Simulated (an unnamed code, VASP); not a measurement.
## Two plane-wave programs on Hg4S3O

INCAR

```
SYSTEM = Hg4S3O
PREC     = Accurate       ! precision mode
ENCUT    = 520            ! plane-wave cutoff, eV
EDIFF    = 1E-7           ! SCF threshold, eV
ISMEAR   = -1             ! smearing method
SIGMA    = 0.02           ! smearing width, eV
LREAL    = .FALSE.        ! projectors in reciprocal space
LASPH    = .TRUE.         ! aspherical terms in the spheres
NELM     = 60             ! most SCF steps
ALGO     = Normal         ! electronic algorithm
ISIF     = 2              ! what is computed and relaxed
LWAVE    = .FALSE.        ! write WAVECAR
LCHARG   = .TRUE.         ! write CHGCAR
GGA      = PE             ! functional
LELF     = .TRUE.         ! ELF
LVHAR    = .TRUE.       
NBANDS   = 46             ! bands
```

KPOINTS

```
Automatic mesh
0
G
  4 4 4
  0 0 0
```

POSCAR

```
Hg4S3O
1.0
    5.9270956120      0.0000000000      0.0000000000
    0.0000000000      5.9270956120      0.0000000000
    0.0000000000      0.0000000000      5.9270956120
O Hg S
1 4 3
Direct
    0.0000000000      0.0000000000      0.0000000000
    0.7674278143      0.7674278143      0.7674278143
    0.2325721857      0.2325721857      0.7674278143
    0.2325721857      0.7674278143      0.2325721857
    0.7674278143      0.2325721857      0.2325721857
    0.5000000000      0.5000000000      0.0000000000
    0.5000000000      0.0000000000      0.5000000000
    0.0000000000      0.5000000000      0.5000000000
```

Input for the unnamed code:

```yaml
crystal:
  lattice:
    - [5.927095612, 0.0, 0.0]
    - [0.0, 5.927095612, 0.0]
    - [0.0, 0.0, 5.927095612]
  atoms:
    - { symbol: O, position: [0.0, 0.0, 0.0] }
    - { symbol: Hg, position: [0.7674278143, 0.7674278143, 0.7674278143] }
    - { symbol: S, position: [0.5, 0.5, 0.0] }
    - { symbol: Hg, position: [0.2325721857, 0.2325721857, 0.7674278143] }
    - { symbol: S, position: [0.5, 0.0, 0.5] }
    - { symbol: Hg, position: [0.2325721857, 0.7674278143, 0.2325721857] }
    - { symbol: S, position: [0.0, 0.5, 0.5] }
    - { symbol: Hg, position: [0.7674278143, 0.2325721857, 0.2325721857] }
kpoints:
  mp_grid: { grid: [4, 4, 4] }
hamiltonian:
  xc: pbe
scf:
  occupations: { method: fermi_dirac, width: 0.02 }
  n_extra_bands: 6
output:
  forces: true
  stress: true
  eigenvalues: true
```

Alike in both runs: task single point; functional PBE; k mesh 4 × 4 × 4; occupations fermi-dirac, width 0.02 eV; no spin polarisation.

|  | VASP | unnamed code |
| --- | --- | --- |
| version | VASP 6.6.1 | unnamed code |
| potentials or method | VASP PAW PBE potentials, release 64 (O, Hg, S) | plane waves, PAW |
| plane-wave cutoff (eV) | 520 | 420 |
| valence electrons in the cell | 72 | 104 |

|  | VASP | unnamed code | unnamed code less VASP |
| --- | --- | --- | --- |
| pressure (GPa) | -2.6 | -2.8 | -0.23 |
| rms of the force components (eV/Å) | 0.013 | 0.008 | -0.0056 |

With one functional, cell and mesh, what is left measures potentials, basis and numerics. VASP's potentials hold 72 valence electrons a cell and the unnamed code's 104, so a difference there can come from the potentials and not from the codes.

Neither program's run includes spin-orbit coupling.

Run times:

|  | unnamed code | VASP |
| --- | --- | --- |
| wall time | 4.1 s | not given |
| run on | 2 threads | 1 core |
| processor | Arm Neoverse V2 | AMD EPYC 9R45 (Zen 5) |
| launch command | `dft run input.yaml --threads 2 --pin off --max-ram 3686MiB --backend cpu --events-out ev --progress --plain --runs-dir out` | `mpirun -np 1 vasp_std > vasp.out` |

Each run was timed once on a host shared with other jobs, which can slow it. A run may also have computed things that aren't shown. The unnamed code was a development build.
